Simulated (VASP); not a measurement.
Here is a VASP 6.6.1 calculation.

INCAR

```
SYSTEM = Co2PtO4
  PREC = Accurate
  ENCUT = 520
  EDIFF = 1E-6
  ISMEAR = -1
  SIGMA = 0.025
  LREAL = .False.
  LASPH = .True.
  NELM = 60
  ALGO = Normal
  ISIF = 2
  LWAVE = .False.
  LCHARG = .False.
  LDIPOL = .True.
  IDIPOL = 3
  DIPOL = 0.5 0.5 0.500
  GGA = PS
  NBANDS = 35
```

File KPOINTS:

```
Automatic mesh
0
Gamma
  12 12 1
  0 0 0
```

POSCAR

```
Co2PtO4
1.0
    2.8101831225      0.0000000000      0.0000000000
   -1.4050915613      2.4336899734      0.0000000000
    0.0000000000      0.0000000000     22.8253249521
O Co Pt
4 2 1
Direct
    0.0000000000      0.0000000000      0.3285823977
    0.6666666667      0.3333333333      0.4129821504
    0.6666666667      0.3333333333      0.5870178496
    0.3333333333      0.6666666667      0.6714176023
    0.3333333333      0.6666666667      0.3707822740
    0.0000000000      0.0000000000      0.6292177260
    0.6666666667      0.3333333333      0.5000000000
```

Potentials or basis: VASP PAW PBE potentials, release 64 (O, Co, Pt).

Command:

```bash
$ cat potpaw_PBE.64/O/POTCAR potpaw_PBE.64/Co/POTCAR potpaw_PBE.64/Pt/POTCAR > POTCAR
$ mpirun -np 1 vasp_std > vasp.out
```

Problem. Predict the band gap on the k mesh.

Solution. Zero (band 26 reaches -1.37 eV, above the bottom of band 27 at -1.48 eV).

Problem. Predict the largest force.

Solution. 1.626 eV/Å.

Forces on the atoms (eV/Å):
```
O    0.000  0.000  1.294
O    0.000  0.000  0.149
O    0.000  0.000 -0.149
O    0.000  0.000 -1.294
Co   0.000  0.000 -1.626
Co   0.000  0.000  1.626
Pt   0.000  0.000  0.000
```

Caveat: the PAW data sets were made with another functional, which shifts forces and pressure a little; spin-orbit coupling is left out, which moves the levels of the heavy elements; the run has no spin polarisation; semilocal functionals often make such compounds metallic where correlation or magnetic order opens a gap, which also shifts bond lengths. With open d or f shells a metallic result of PBEsol can be an artefact of self-interaction; +U or a hybrid may open a gap.

Run time: the PBEsol single point behind this (7 atoms in its input) took 3.4 min (wall time) on one MPI rank of Intel Xeon 6975P-C. The host was shared with other jobs.
